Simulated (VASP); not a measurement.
NaB4:

```
Na B
1.0
     3.83376    0.00000    0.00000
    -1.91688    3.32014    0.00000
     0.00000    0.00000    3.99860
Na B
1 4
Direct
  0.00000 0.00000 0.00000
  0.50000 0.00000 0.00000
  0.00000 0.50000 0.00000
  0.50000 0.50000 0.00000
  0.00000 0.00000 0.50000
```

The cell was generated, and may not be a known phase.

```yaml
Program: VASP 6.6.1
Task: relaxation of cell and atoms
Functional: PBE
Potentials_or_basis: VASP PAW PBE potentials, release 64 (Na_pv, B)
Cutoff: 500 eV
k_mesh: 5 × 5 × 4
Occupations: gaussian, width 0.2 eV
Spin: no spin polarisation
```

At the start: pressure 42.0 GPa; volume 10.18 Å³/atom.

Task: How do energy, volume and symmetry change on relaxing?

Result: Over 6 steps the energy falls by 454.5 meV/atom and the volume is 15.20 Å³/atom (+49.3 %); space group P6/mmm (No. 191, to 0.1 Å) before and after.

The path:
```csv
step,energy change (eV),largest force (eV/Å),pressure (GPa),volume (Å³)
1,0.0000,0.0000,41.99,50.90
2,-1.9690,0.0000,-0.50,73.11
3,-1.9872,0.0000,1.98,69.85
4,-2.1977,0.0000,0.84,72.72
5,-2.2662,0.0000,0.24,75.12
6,-2.2726,0.0000,0.12,76.00
```

Final structure:
```yaml
crystal:
  lattice:
    - [4.27587, 0.00000, 0.00000]
    - [-2.13793, 3.70301, 0.00000]
    - [0.00000, 0.00000, 4.79999]
  atoms:
    - { symbol: Na, position: [0.00000, 0.00000, 0.00000] }
    - { symbol: B, position: [0.50000, 0.00000, 0.00000] }
    - { symbol: B, position: [0.00000, 0.50000, 0.00000] }
    - { symbol: B, position: [0.50000, 0.50000, 0.00000] }
    - { symbol: B, position: [0.00000, 0.00000, 0.50000] }
```

Caveat: the k points lie up to 0.34 Å⁻¹ apart in the final cell, too coarse for converged energies and pressures of a metal; the volume moved by over 15 % at a fixed basis, so the end points are rough; an odd number of electrons without spin polarisation forces a metal; a magnetic or distorted state may lie lower.

Time and hardware: the PBE cell relaxation behind this (5 atoms in its input) took 30 s on one MPI rank of Intel Xeon 8481C. Launch command: `mpirun -np 1 vasp_std > vasp.out`. The host was shared, so the time is rough.
